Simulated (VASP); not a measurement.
# MgS (Imm2) in VASP: single point with LDA

Aim: the single point of MgS with LDA.

Everything below comes from runs of VASP 6.6.1. Logs are shortened: lines on timing, memory, paths and dates and some standing lists are left out, and cuts for length are marked.

## Step 1: The cell of the first run

Symmetry: Imm2, No. 44, orthorhombic system. Conventional cell: a = 3.842 Å, b = 4.048 Å, c = 5.434 Å, α = 90.00°, β = 90.00°, γ = 90.00°. Mg (site symmetry mm2) has 4 S at 2.35 to 2.44 Å within 3.1 Å. S (site symmetry mm2) has 4 Mg at 2.35 to 2.44 Å within 3.1 Å.

## Step 2: Single point, LDA

File INCAR:

```
ALGO     = Normal         # electronic algorithm
EDIFF    = 1E-6           # SCF threshold, eV
ENCUT    = 600            # plane-wave cutoff, eV
GGA      = CA             # functional
GGA_COMPAT= F            
ISIF     = 2              # what is computed and relaxed
ISMEAR   = 0              # smearing method
LASPH    = T              # aspherical terms in the spheres
LCHARG   = F              # write CHGCAR
LREAL    = F              # projectors in reciprocal space
LWAVE    = F              # write WAVECAR
NBANDS   = 16             # bands
NELM     = 120            # most SCF steps
PREC     = Accurate       # precision mode
SIGMA    = 0.1            # smearing width, eV
```

File KPOINTS:

```
k-points
0
Gamma
  6 4 4
```

File POSCAR:

```
MgS
1.0
    3.8422120376      0.0000000000      0.0000000000
    0.0000000000      5.4337083634      0.0000000000
    0.0000000000      0.0000000000      4.0484959163
Mg S
2 2
Direct
    0.0000000000      0.0000000000      0.0000000000
    0.5000000000      0.5000000000      0.4999970000
    0.5000000000      0.2500000000      0.0000000000
    0.0000000000      0.7500000000      0.4999970000
```

Potentials or basis: VASP PAW LDA potentials, release 64 (Mg, S).

On the command line:

```sh
cat potpaw_LDA.64/Mg/POTCAR potpaw_LDA.64/S/POTCAR > POTCAR
mpirun -np 1 vasp_std > vasp.out
```

OUTCAR:

```text
EDIFF = 1E-6
   ENCUT = 600
   GGA = CA
   ISIF = 2
   ISMEAR = 0
   LASPH = T
   LREAL = F
   NELM = 120
   PREC = Accurate

 ion  position               nearest neighbor table
   1  0.000  0.000  0.000-   3 2.35   3 2.35   4 2.44   4 2.44
   2  0.500  0.500  0.500-   4 2.35   4 2.35   3 2.44   3 2.44
   3  0.500  0.250  0.000-   1 2.35   1 2.35   2 2.44   2 2.44
   4  0.000  0.750  0.500-   2 2.35   2 2.35   1 2.44   1 2.44

  LATTYP: Found a simple orthorhombic cell.
 ALAT       =     3.8422120376
 B/A-ratio  =     1.0536888325
 C/A-ratio  =     1.4142135599

  Lattice vectors:

 A1 = (  -3.8422120376,   0.0000000000,   0.0000000000)
 A2 = (   0.0000000000,   0.0000000000,   4.0484959163)
 A3 = (   0.0000000000,   5.4337083634,   0.0000000000)

Analysis of symmetry for initial positions (statically):
=====================================================================
 Subroutine PRICEL returns following result:

  LATTYP: Found a body centered orthorhombic cell.
 ALAT       =     3.8422120377
 B/A-ratio  =     1.0536888325
 C/A-ratio  =     1.4142135598

  Lattice vectors:

 A1 = (   1.9211060188,   2.7168541817,   2.0242358127)
 A2 = (  -1.9211060188,   2.7168541817,  -2.0242358127)
 A3 = (  -1.9211060188,  -2.7168541817,   2.0242601036)

   2 primitive cells build up your supercell.

 Routine SETGRP: Setting up the symmetry group for a
 simple orthorhombic supercell.

 Subroutine GETGRP returns: Found  4 space group operations
 (whereof  4 operations were pure point group operations)
 out of a pool of  8 trial point group operations.

The static configuration has the point symmetry C_2v.

Analysis of symmetry for dynamics (positions and initial velocities):
=====================================================================
 Subroutine PRICEL returns following result:

  LATTYP: Found a body centered orthorhombic cell.
 ALAT       =     3.8422120377
 B/A-ratio  =     1.0536888325
 C/A-ratio  =     1.4142135598

  Lattice vectors:

 A1 = (   1.9211060188,   2.7168541817,   2.0242358127)
 A2 = (  -1.9211060188,   2.7168541817,  -2.0242358127)
 A3 = (  -1.9211060188,  -2.7168541817,   2.0242601036)

   2 primitive cells build up your supercell.

 Routine SETGRP: Setting up the symmetry group for a
 simple orthorhombic supercell.

 Subroutine GETGRP returns: Found  4 space group operations
 (whereof  4 operations were pure point group operations)
 out of a pool of  8 trial point group operations.

The dynamic configuration has the point symmetry C_2v.

 Subroutine INISYM returns: Found  4 space group operations
 (whereof  4 operations are pure point group operations),
 and found     2 'primitive' translations

----------------------------------------------------------------------------------------

                                     Primitive cell

  volume of cell :      42.2612

  direct lattice vectors                    reciprocal lattice vectors
     1.921106019  2.716854182  2.024235813     0.000001562  0.184036377  0.247005313
    -1.921106019  2.716854182 -2.024235813    -0.260266740  0.184036377  0.000000000
    -1.921106019 -2.716854182  2.024260104    -0.260265178  0.000000000  0.247005313

  length of vectors
     3.894801100  3.894801100  3.894813724     0.308027617  0.318760355  0.358816927

  position of ions in fractional coordinates (direct lattice)
     0.000000000  0.000000000  0.000000000
     0.249997000  0.750000000  0.499997000

  ion indices of the primitive-cell ions
   primitive index   ion index
                 1           1
                 2           4

----------------------------------------------------------------------------------------

 KPOINTS: k-points

Automatic generation of k-mesh.
 Grid dimensions read from file:
 generate k-points for:    6    4    4

 Generating k-lattice:

  Cartesian coordinates                     Fractional coordinates (reciprocal lattice)
     0.043377790  0.000000000  0.000000000     0.166666667  0.000000000  0.000000000
     0.000000000  0.046009094  0.000000000     0.000000000  0.250000000  0.000000000
     0.000000000  0.000000000  0.061751328     0.000000000  0.000000000  0.250000000

  Length of vectors
     0.043377790  0.046009094  0.061751328

  Shift w.r.t. Gamma in fractional coordinates (k-lattice)
     0.000000000  0.000000000  0.000000000

 Subroutine IBZKPT returns following result:
 ===========================================

 Found     36 irreducible k-points:

 Following reciprocal coordinates:
            Coordinates               Weight
  0.000000  0.000000  0.000000      1.000000
  0.166667  0.000000  0.000000      2.000000
  0.333333  0.000000  0.000000      2.000000
  0.500000  0.000000  0.000000      1.000000
  0.000000  0.250000  0.000000      2.000000
  0.166667  0.250000  0.000000      4.000000
[... 16 lines left out ...]
  0.333333  0.500000  0.250000      4.000000
  0.500000  0.500000  0.250000      2.000000
 [... further k-points ...]
   k-points           NKPTS =     36   k-points in BZ     NKDIM =     36   number of bands    NBANDS=     16
   number of dos      NEDOS =    301   number of ions     NIONS =      4
   total plane-waves  NPLWV =  49152
   dimension x,y,z NGX =    32 NGY =   48 NGZ =   32
   dimension x,y,z NGXF=    64 NGYF=   96 NGZF=   64
   ions per type =               2   2
   NGX,Y,Z   is equivalent  to a cutoff of  13.85, 14.69, 13.14 a.u.
   NGXF,Y,Z  is equivalent  to a cutoff of  27.69, 29.37, 26.28 a.u.
 SYSTEM =  unknown system
   PREC   = accura    normal or accurate (medium, high low for compatibility)
   ISTART =      0    job   : 0-new  1-cont  2-samecut
   ICHARG =      2    charge: 1-file 2-atom 10-const
   ISPIN  =      1    spin polarized calculation?
   LNONCOLLINEAR =      F non collinear calculations
   LSORBIT =      F    spin-orbit coupling
   LASPH  =      T    aspherical Exc in radial PAW
   ENCUT  =  600.0 eV  44.10 Ry    6.64 a.u.   7.67 10.85  8.09*2*pi/ulx,y,z
   NELM   =    120;   NELMIN=  2; NELMDL= -5     # of ELM steps
   EDIFF  = 0.1E-05   stopping-criterion for ELM
   LREAL  =      F    real-space projection
   EDIFFG = 0.1E-04   stopping-criterion for IOM
   NSW    =      0    number of steps for IOM
   IBRION =     -1    ionic relax: 0-MD 1-quasi-New 2-CG
   NFREE  =      0    steps in history (QN), initial steepest desc. (CG)
   ISIF   =      2    stress and relaxation
   ISYM   =      2    0-nonsym 1-usesym 2-fastsym
   POTIM  = 0.5000    time-step for ionic-motion
   TEBEG  =    0.0;   TEEND  =   0.0 temperature during run
   PSTRESS=    0.0 pullay stress
   NELECT =      16.0000    total number of electrons
   NUPDOWN=      -1.0000    fix difference up-down
   EMIN   =  10.00;   EMAX   =-10.00  energy-range for DOS
   EFERMI =   0.00;   METHOD = LEGACY
   ISMEAR =     0;   SIGMA  =   0.10  broadening in eV -4-tet -1-fermi 0-gaus
   EFERMI_NEDOS =   21; number of points for ismear=-14 and -15
   IALGO  =     38    algorithm
   IMIX   =      4    mixing-type and parameters
     AMIX     =   0.40;   BMIX     =  1.00
     AMIX_MAG =   1.60;   BMIX_MAG =  1.00
  volume/ion in A,a.u.               =      21.13       142.60
  Fermi-wavevector in a.u.,A,eV,Ry     =   0.939992  1.776328 12.021915  0.883586
  Thomas-Fermi vector in A             =   2.067360
   LORBIT       =      0    0 simple, 1 ext, 2 COOP (PROOUT), +10 PAW based schemes
   GGA     = CA    functional components
   LHFCALC =     F    Hartree Fock is set to
   AEXX    =    0.0000 exact exchange contribution
   IVDW    =     0    specifies the selected vdW correction
   LEPSILON=     F    determine dielectric tensor
   LRPA    =     F    only Hartree local field effects (RPA)
 non-spin polarized calculation
 Gauss-broadening in eV      SIGMA  =   0.10
  energy-cutoff  :      600.00
  volume of cell :       84.52
 maximum number of plane-waves:      2848
 NGX is ok and might be reduce to    32

 number of electron      15.9999997 magnetization

 Free energy of the ion-electron system (eV)
  ---------------------------------------------------
  ext. energy  EPLUGINS =         0.00000000
  ---------------------------------------------------
  free energy    TOTEN  =       -18.72102912 eV

  energy without entropy =      -18.72102912  energy(sigma->0) =      -18.72102912

 E-fermi :   1.8601     XC(G=0):  -9.0335

 val. band max:        1.4315399144   @ k =   0.0000   0.0000   0.0000
 cond. band min:       4.8780645688   @ k =   0.0000   0.0000   0.0000
 fundamental gap:      3.4465246543
 Fermi energy:         1.8600591856

 k-point     1 :       0.0000    0.0000    0.0000
  band No.  band energies     occupation
      1     -10.1251      2.00000
      2      -9.0139      2.00000
      3      -1.6428      2.00000
      4      -0.0493      2.00000
      5       0.3232      2.00000
      6       1.2658      2.00000
[... 8 lines left out ...]
     15      12.0465      0.00000
     16      12.4754      0.00000

 k-point     2 :       0.1667    0.0000    0.0000
  band No.  band energies     occupation
      1      -9.9957      2.00000
      2      -9.0060      2.00000
      3      -1.4607      2.00000
      4      -0.2845      2.00000
      5       0.0786      2.00000
      6       0.6074      2.00000
[... 8 lines left out ...]
     15      10.9905      0.00000
     16      12.0391      0.00000

 k-point     3 :       0.3333    0.0000    0.0000
  band No.  band energies     occupation
      1      -9.6616      2.00000
      2      -9.0543      2.00000
      3      -1.2387      2.00000
      4      -0.8057      2.00000
      5      -0.6233      2.00000
      6       0.4176      2.00000
[... 8 lines left out ...]
     15      10.2361      0.00000
     16      10.6103      0.00000
[... 362 lines left out ...]
 k-point    23 :       0.3333    0.5000    0.2500
  band No.  band energies     occupation
      1      -9.2427      2.00000
      2      -9.2427      2.00000
      3      -1.4536      2.00000
      4      -1.4536      2.00000
      5      -0.3056      2.00000
      6      -0.3056      2.00000
[... 8 lines left out ...]
     15      10.1687      0.00000
     16      10.1687      0.00000

 k-point    24 :       0.5000    0.5000    0.2500
  band No.  band energies     occupation
      1      -9.1511      2.00000
      2      -9.1511      2.00000
      3      -1.7257      2.00000
      4      -1.7257      2.00000
      5      -0.0794      2.00000
      6      -0.0794      2.00000
[... 8 lines left out ...]
     15      10.3200      0.00000
     16      10.3200      0.00000

 [... further k-points ...]
[... 5 lines left out ...]
  --------------------------------------------------------------------------------------
  -------------------------------------------------------------------------------------
  Total        2.8102453      1.2467569     -0.6266266      0.0000000      0.0000000      0.0000000
  in kB       53.2700921     23.6331173    -11.8781296      0.0000000      0.0000000      0.0000000
  external PRESSURE =      21.6750266 kB  Pullay stress =       0.0000000 kB

 VOLUME and BASIS-vectors are now :
 -----------------------------------------------------------------------------
  energy-cutoff  :      600.00
  volume of cell :       84.52
      direct lattice vectors                 reciprocal lattice vectors
     3.842212038  0.000000000  0.000000000     0.260266740  0.000000000  0.000000000
     0.000000000  5.433708363  0.000000000     0.000000000  0.184036377  0.000000000
     0.000000000  0.000000000  4.048495916     0.000000000  0.000000000  0.247005313

 POSITION                                       TOTAL-FORCE (eV/Angst)
 -----------------------------------------------------------------------------------
      0.00000      0.00000      0.00000        -0.000000     -0.419503      0.000000
      1.92111      2.71685      2.02424        -0.000000     -0.419503      0.000000
      1.92111      1.35843      0.00000         0.000000      0.419503     -0.000000
      0.00000      4.07528      2.02424        -0.000000      0.419503     -0.000000
 -----------------------------------------------------------------------------------
    total drift:                                0.000000      0.000283      0.006909

  FREE ENERGIE OF THE ION-ELECTRON SYSTEM (eV)
  ---------------------------------------------------
  free  energy   TOTEN  =       -18.7210291177 eV

  energy  without entropy=      -18.7210291177  energy(sigma->0) =      -18.72102912
```

Run time: 27 s. Hardware: 1 thread of Intel Xeon (Emerald Rapids), shared host; peak memory 0.21 GiB.

Results:

```
Free energy            : -18.7210 eV
Pressure               : 2.2 GPa
Largest force          : 0.420 eV/Å
Band gap on the k mesh : 3.45 eV
```

Forces in eV/Å, atoms in the order of the input:
```
Mg   0.000 -0.420  0.000
Mg   0.000 -0.420  0.000
S    0.000  0.420  0.000
S    0.000  0.420  0.000
```

Stress tensor (GPa, compression positive):
```
 5.33  0.00  0.00
 0.00  2.36  0.00
 0.00  0.00 -1.19
```

Caveat: the stress differs along the axes, from -1 to 5 GPa. A k mesh can miss the band edges.
